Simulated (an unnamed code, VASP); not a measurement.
# TaBi2O5 in VASP and in the unnamed code

Contents of INCAR:

```
PREC = Accurate
ENCUT = 600
EDIFF = 1E-6
ISMEAR = 0
SIGMA = 0.1
LREAL = F
LASPH = T
NELM = 120
ALGO = Normal
ISIF = 2
LWAVE = F
LCHARG = F
GGA = PE
NBANDS = 85
GGA_COMPAT = F
```

The input KPOINTS:

```
Automatic mesh
0
Gamma
  4 4 4
```

The input POSCAR:

```
TaBi2O5
1.0
   -4.5216074417      4.5216074417      3.0899624205
    4.5216074417     -4.5216074417      3.0899624205
    4.5216074417      4.5216074417     -3.0899624205
Ta Bi O
2 4 10
Direct
    0.7727237990      0.7727237990      0.0000000000
    0.2272762010      0.2272762010      0.0000000000
    0.8226577539      0.4052399917      0.2278977456
    0.4052399917      0.1773422461      0.5825822378
    0.5947600083      0.8226577539      0.4174177622
    0.1773422461      0.5947600083      0.7721022544
    0.2500000000      0.7500000000      0.5000000000
    0.5223398151      0.6432063440      0.7256342027
    0.6432063440      0.9175721413      0.1208665289
    0.7967056124      0.5223398151      0.8791334711
    0.9175721413      0.7967056124      0.2743657973
    0.0824278587      0.2032943876      0.7256342027
    0.2032943876      0.4776601849      0.1208665289
    0.3567936560      0.0824278587      0.8791334711
    0.4776601849      0.3567936560      0.2743657973
    0.7500000000      0.2500000000      0.5000000000
```

Input for the unnamed code:

```yaml
crystal:
  lattice:
    - [-4.5216074417, 4.5216074417, 3.0899624205]
    - [4.5216074417, -4.5216074417, 3.0899624205]
    - [4.5216074417, 4.5216074417, -3.0899624205]
  atoms:
    - { symbol: Ta, position: [0.772723799, 0.772723799, 0.0] }
    - { symbol: Ta, position: [0.227276201, 0.227276201, 0.0] }
    - { symbol: Bi, position: [0.8226577539, 0.4052399917, 0.2278977456] }
    - { symbol: Bi, position: [0.4052399917, 0.1773422461, 0.5825822378] }
    - { symbol: Bi, position: [0.5947600083, 0.8226577539, 0.4174177622] }
    - { symbol: Bi, position: [0.1773422461, 0.5947600083, 0.7721022544] }
    - { symbol: O, position: [0.25, 0.75, 0.5] }
    - { symbol: O, position: [0.5223398151, 0.643206344, 0.7256342027] }
    - { symbol: O, position: [0.643206344, 0.9175721413, 0.1208665289] }
    - { symbol: O, position: [0.7967056124, 0.5223398151, 0.8791334711] }
    - { symbol: O, position: [0.9175721413, 0.7967056124, 0.2743657973] }
    - { symbol: O, position: [0.0824278587, 0.2032943876, 0.7256342027] }
    - { symbol: O, position: [0.2032943876, 0.4776601849, 0.1208665289] }
    - { symbol: O, position: [0.356793656, 0.0824278587, 0.8791334711] }
    - { symbol: O, position: [0.4776601849, 0.356793656, 0.2743657973] }
    - { symbol: O, position: [0.75, 0.25, 0.5] }
basis:
  ecutwfc: 420
kpoints:
  mp_grid: { grid: [4, 4, 4] }
hamiltonian:
  xc: pbe
scf:
  occupations: { method: gaussian, width: 0.1 }
  lower_state_search: "off"
output:
  forces: true
  stress: true
  eigenvalues: true
```

Alike in both runs: task single point; functional PBE; k mesh 4 × 4 × 4; occupations gaussian, width 0.1 eV; no spin polarisation.

```csv
,VASP,unnamed code
version,VASP 6.6.1,unnamed code
potentials or method,"VASP PAW PBE potentials, release 64 (Ta_pv, Bi_d, O)","scalar-relativistic, plane waves, PAW"
plane-wave cutoff (eV),600,420
valence electrons in the cell,142,146
```

|  | VASP | unnamed code | unnamed code less VASP |
| --- | --- | --- | --- |
| gap on the k mesh at the Fermi level (eV) | 2.16 | 2.15 | -0.004 |
| least direct gap on the mesh (eV) | 2.16 | 2.15 | -0.004 |
| pressure (GPa) | 0.6 | 0.4 | -0.20 |
| traceless stress, the component that is largest in VASP (GPa) | -0.35 | 0.01 | +0.360 |
| rms of the force components (eV/Å) | 0.100 | 0.067 | -0.0330 |

Atom by atom the forces differ by 0.046 eV/Å (rms over components). VASP's potentials hold 142 valence electrons a cell and the unnamed code's 146, so a difference there can come from the potentials and not from the codes.

Spin-orbit coupling is off throughout.

How long it took:

|  | VASP | unnamed code |
| --- | --- | --- |
| wall time | not given | 27 s |
| run on | 1 core | 1 thread |
| processor | virtual AMD Turin | Intel Xeon Platinum 8259CL (Skylake/Cascade Lake) |
| launch command | `mpirun -np 1 vasp_std > vasp.out` | `dft run input.yaml --threads 1 --pin off --max-ram 2560MiB --backend cpu --events-out ev --progress --plain --runs-dir out` |

Each time is that of a single run on a host shared with other jobs, which can slow it. A run may also have computed things that aren't shown. The unnamed code was a development build.
